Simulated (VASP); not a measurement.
Write the native input for VASP 6.6.1 that does the following.

* Task: relaxation of cell and atoms
* Functional: PBEsol
* Potentials or basis: VASP PAW PBE potentials, release 64 (Cs_sv)
* Cutoff: 500 eV
* k mesh: 5 × 5 × 3
* Occupations: gaussian, width 0.05 eV
* Spin: no spin polarisation
* Dipole correction: no
* Further INCAR settings: ALGO = Normal; EDIFF = 1e-07; IBRION = 2; EDIFFG = -0.01; NSW = 80; ISIF = 3

The structure of Cs lies in POSCAR:

```
Cs
1.0
    5.3278172594      0.0000000000      0.0000000000
   -2.6639086297      4.6140250933      0.0000000000
    0.0000000000      0.0000000000      8.8347931043
Cs
2
Direct
    0.3333333333      0.6666666667      0.2500000000
    0.6666666667      0.3333333333      0.7500000000
```

This isn't the form of Cs at room conditions, which is bcc.

These files were run (other wordings do the same):

INCAR

```
SYSTEM = Cs
  PREC = Accurate
  ENCUT = 500
  EDIFF = 1E-7
  ISMEAR = 0
  SIGMA = 0.05
  LREAL = .False.
  LASPH = .True.
  NELM = 120
  ALGO = Normal
  ISIF = 3
  LWAVE = .False.
  LCHARG = .False.
  GGA = PS
  IBRION = 2
  NSW = 80
  EDIFFG = -0.01
  GGA_COMPAT = .False.
  NELMIN = 4
```

KPOINTS

```
Automatic mesh
0
Gamma
  5 5 3
  0 0 0
```

Potentials or basis: VASP PAW PBE potentials, release 64 (Cs_sv).

The run is started by

```console
$ cat potpaw_PBE.64/Cs_sv/POTCAR > POTCAR
$ mpirun -np 1 vasp_std > vasp.out
```

Results of the run:

```json
{"Pressure after relaxing": "0.0 GPa", "Band gap on the k mesh": "zero (bands 9 and 10 overlap by 1.05 eV)"}
```

Caveat: the PAW data sets were made with another functional, which shifts forces and pressure a little; spin-orbit coupling is left out, which moves the levels of the heavy elements.

It used 33 s of CPU time on 1 thread of Intel(R) Xeon(R) Processor (Emerald Rapids) (shared host).
